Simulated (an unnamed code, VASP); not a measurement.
**One calculation of KBr, two programs**

Contents of INCAR:

```
PREC     = Accurate       # precision mode
ENCUT    = 500            # plane-wave cutoff, eV
EDIFF    = 1E-6           # SCF threshold, eV
ISMEAR   = 0              # smearing method
SIGMA    = 0.02           # smearing width, eV
LREAL    = False          # projectors in reciprocal space
LASPH    = True           # aspherical terms in the spheres
NELM     = 120            # most SCF steps
ALGO     = Normal         # electronic algorithm
ISIF     = 2              # what is computed and relaxed
LWAVE    = False          # write WAVECAR
LCHARG   = False          # write CHGCAR
GGA      = PE             # functional
NBANDS   = 15             # bands
GGA_COMPAT= False
```

File KPOINTS:

```
Automatic mesh
0
Gamma
  6 6 6
```

File POSCAR:

```
KBr
1.0
    0.0000000000      3.3516785880      3.3516785880
    3.3516785880      0.0000000000      3.3516785880
    3.3516785880      3.3516785880      0.0000000000
K Br
1 1
Direct
    0.0000000000      0.0000000000      0.0000000000
    0.5000000000      0.5000000000      0.5000000000
```

Input for the unnamed code:

```yaml
crystal:
  lattice:
    - [0.0, 3.351678588, 3.351678588]
    - [3.351678588, 0.0, 3.351678588]
    - [3.351678588, 3.351678588, 0.0]
  atoms:
    - { symbol: K, position: [0.0, 0.0, 0.0] }
    - { symbol: Br, position: [0.5, 0.5, 0.5] }
basis:
  ecutwfc: 420
kpoints:
  mp_grid: { grid: [6, 6, 6] }
  band_path: { path: [VBM, CBM], npoints: 2 }
hamiltonian:
  xc: pbe
scf:
  occupations: { method: gaussian, width: 0.02 }
output:
  forces: true
  stress: true
  eigenvalues: true
checkpoint:
  read: start.run
  write: ck
  compress: false
  write_wavefunctions: false
  write_every: 100000
```

Alike in both runs: task single point; functional PBE; k mesh 6 × 6 × 6; occupations gaussian, width 0.02 eV; no spin polarisation.

```csv
,VASP,unnamed code
version,VASP 6.6.1,unnamed code
potentials or method,"VASP PAW PBE potentials, release 64 (K_sv, Br), cutoff 500 eV","scalar-relativistic, plane waves, PAW"
valence electrons in the cell,16,16
```

```tsv
	VASP	unnamed code	unnamed code less VASP
gap on the k mesh at the Fermi level (eV)	4.31	4.31	+0.001
least direct gap on the mesh (eV)	4.31	4.31	+0.001
pressure (GPa)	0.0	0.0	-0.03
```

With one functional, cell and mesh, what is left measures potentials, basis and numerics.
